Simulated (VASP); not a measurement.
Input of a VASP 6.6.1 run:

The input INCAR:

```
  PREC = Accurate
  ENCUT = 700
  EDIFF = 1E-7
  ISMEAR = -1
  SIGMA = 0.05
  LREAL = Auto
  LASPH = True
  NELM = 120
  ALGO = Normal
  ISIF = 8
  LWAVE = False
  LCHARG = False
  GGA = PS
  IBRION = 2
  NSW = 100
  EDIFFG = -0.03
  GGA_COMPAT = False
  NELMIN = 4
  ISYM = -1
  KPAR = 1
```

File KPOINTS:

```
explicit points
1
Reciprocal
  0.50000000   0.50000000   0.50000000 1
```

File POSCAR:

```
AlN
1.0
    0.0000000000      8.7554440000      8.7554440000
    8.7554440000      0.0000000000      8.7554440000
    8.7554440000      8.7554440000      0.0000000000
Al N
64 64
Direct
    0.0000000000      0.0000000000      0.0000000000
    0.5000000000      0.0000000000      0.0000000000
    0.0000000000      0.5000000000      0.0000000000
    0.0000000000      0.0000000000      0.5000000000
    0.2500000000      0.2500000000      0.2500000000
    0.5000000000      0.5000000000      0.0000000000
[... 120 lines left out ...]
    0.0625000000      0.8125000000      0.8125000000
    0.5625000000      0.8125000000      0.8125000000
```

Potentials or basis: VASP PAW PBE potentials, release 64 (Al, N).

The run is started by

```bash
$ cat potpaw_PBE.64/Al/POTCAR potpaw_PBE.64/N/POTCAR > POTCAR
$ mpirun -np 4 vasp_std > vasp.out
```

What does it give for the relaxed cell?

a = 12.376 Å, b = 12.376 Å, c = 12.376 Å, α = 60.00°, β = 60.00°, γ = 60.00°.

What does it give for the relaxed volume?

10.47 Å³/atom.

Step by step:
| step | energy change (eV) | largest force (eV/Å) | pressure (GPa) | volume (Å³) |
| --- | --- | --- | --- | --- |
| 1 | 0.0000 | 0.0365 | -0.16 | 1342.35 |
| 2 | -0.0028 | 0.0121 | 0.16 | 1340.27 |

Caveat: the PAW data sets were made with another functional, which shifts forces and pressure a little.

Cost: the PBEsol cell relaxation behind this (128 atoms in its input) needed 16 min of wall time on 4 MPI ranks of Intel Xeon Platinum 8488C (Sapphire Rapids). The host was shared with other jobs.
